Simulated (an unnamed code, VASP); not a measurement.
# NbSi: VASP beside the unnamed code

```
CELL_PARAMETERS angstrom
0.00000 2.57383 2.57383
2.57383 0.00000 2.57383
2.57383 2.57383 0.00000
ATOMIC_POSITIONS crystal
Nb 0.99955 0.99825 0.99362
Si 0.50904 0.50053 0.49253
```

Change from the starting cell: atoms moved at random, drawn with an rms of 0.05 Å.

Alike in both runs: task single point; functional PBE; k mesh 9 × 9 × 9; occupations fermi-dirac, width 0.05 eV; no spin polarisation.

|  | VASP | unnamed code |
| --- | --- | --- |
| version | VASP 6.6.1 | unnamed code |
| potentials or method | VASP PAW PBE potentials, release 64 (Nb_sv, Si) | unnamed-code PAW soft_1 |
| plane-wave cutoff (eV) | 520 | 420 |
| valence electrons in the cell | 17 | 17 |

```csv
,VASP,unnamed code,unnamed code less VASP
gap on the k mesh at the Fermi level (eV),none,none,-
pressure (GPa),-0.1,0.1,+0.19
"traceless stress, the component that is largest in VASP (GPa)",-0.11,-0.11,+0.001
rms of the force components (eV/Å),0.224,0.224,+0.0002
```

Atom by atom the forces differ by 0.000 eV/Å (rms over components). A gap of «none» marks a metal or a gap that the smearing closes.

Run times:

- unnamed code: 8.1 s of wall time on 1 thread of an Intel Xeon at 2.3 GHz, started by `dft run input.yaml --threads 1 --pin off --max-ram 3584MiB --backend cpu --events-out ev --progress --plain --runs-dir out`.

Each time is that of a single run on a shared host, so it is rough. A run may also have computed things that aren't shown. The unnamed code was a development build. These times show the scale of the cost.
